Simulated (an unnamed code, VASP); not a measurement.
One calculation of GaF, two programs

POSCAR

```
GaF
1.0
    3.1659200000      0.0000000000      0.0000000000
    0.0000000000      3.1659200000      0.0000000000
    0.0000000000      0.0000000000      3.1659200000
Ga F
1 1
Direct
    0.0000000000      0.0000000000      0.0000000000
    0.5000000000      0.5000000000      0.5000000000
```

INCAR.step1

```
  PREC = Accurate
  ENCUT = 600
  EDIFF = 1E-5
  ISMEAR = -1
  SIGMA = 0.05
  LREAL = F
  LASPH = T
  NELM = 100
  ALGO = Normal
  LWAVE = T
  LCHARG = F
  GGA = PE
  NBANDS = 17
```

Contents of INCAR.step2:

```
  PREC = Accurate
  ENCUT = 600
  EDIFF = 1E-6
  ISMEAR = -1
  SIGMA = 0.05
  LREAL = F
  LASPH = T
  NELM = 100
  ALGO = Normal
  ISIF = 3
  LWAVE = F
  LCHARG = F
  GGA = PE
  LHFCALC = T
  AEXX = 1.0
  ALDAC = 0.0
  AGGAC = 0.0
  PRECFOCK = Normal
  IBRION = 2
  NSW = 60
  EDIFFG = -0.01
  ISTART = 1
```

Contents of KPOINTS:

```
regular mesh
0
Gamma
  4 4 4
```

File input:

```
crystal:
  lattice:
    - [3.16592, 0.0, 0.0]
    - [0.0, 3.16592, 0.0]
    - [0.0, 0.0, 3.16592]
  atoms:
    - { symbol: Ga, position: [0.0, 0.0, 0.0] }
    - { symbol: F, position: [0.5, 0.5, 0.5] }
hamiltonian:
  xc: hf
  pseudopotentials: { kind: paw }
kpoints:
  mp_grid: { grid: [4, 4, 4] }
scf:
  occupations: { method: fermi_dirac, width: 0.05 }
output:
  forces: true
  stress: true
  eigenvalues: true
relax:
  f_tol: 0.01
  max_steps: 40
  cell: { stress_tol: 0.05 }
```

Alike in both runs: task relaxation of cell and atoms; functional HF; k mesh 4 × 4 × 4; occupations fermi-dirac, width 0.05 eV; no spin polarisation.

|  | VASP | unnamed code |
| --- | --- | --- |
| version | VASP 6.6.1 | unnamed code |
| potentials or method | VASP PAW PBE potentials, release 64 (Ga_d, F) | unnamed-code PAW |
| plane-wave cutoff (eV) | 600 | 420 |
| valence electrons in the cell | 20 | 20 |

```tsv
	VASP	unnamed code	unnamed code less VASP
gap on the k mesh at the Fermi level, each at its own relaxed structure (eV)	6.97	6.99	+0.013
relaxed volume (Å³/atom)	18.68	18.98	+0.306
relaxed cell length with the largest relative difference (Å)	3.343	3.361	+0.0181
```

VASP's potentials were made for PBE, not for HF.

The k mesh is coarse, so the values compare programs but aren't converged. Noted on VASP's run: the volume moved by over 15 %. Noted on the unnamed code's run: the volume moved by over 15 %; the plane-wave basis is chosen anew once the cell has moved, so the energies of steps on either side of that aren't comparable.

Time and hardware:

- unnamed code: 70 s of wall time on 1 NVIDIA H100 GPU, with 2 threads of an AMD EPYC 7R13 (Zen 3).

Each run was timed once on a shared host, so it is rough. The unnamed code's time covers its whole relaxation, of 8 steps. The unnamed code was a development build. These times show the scale of the cost.
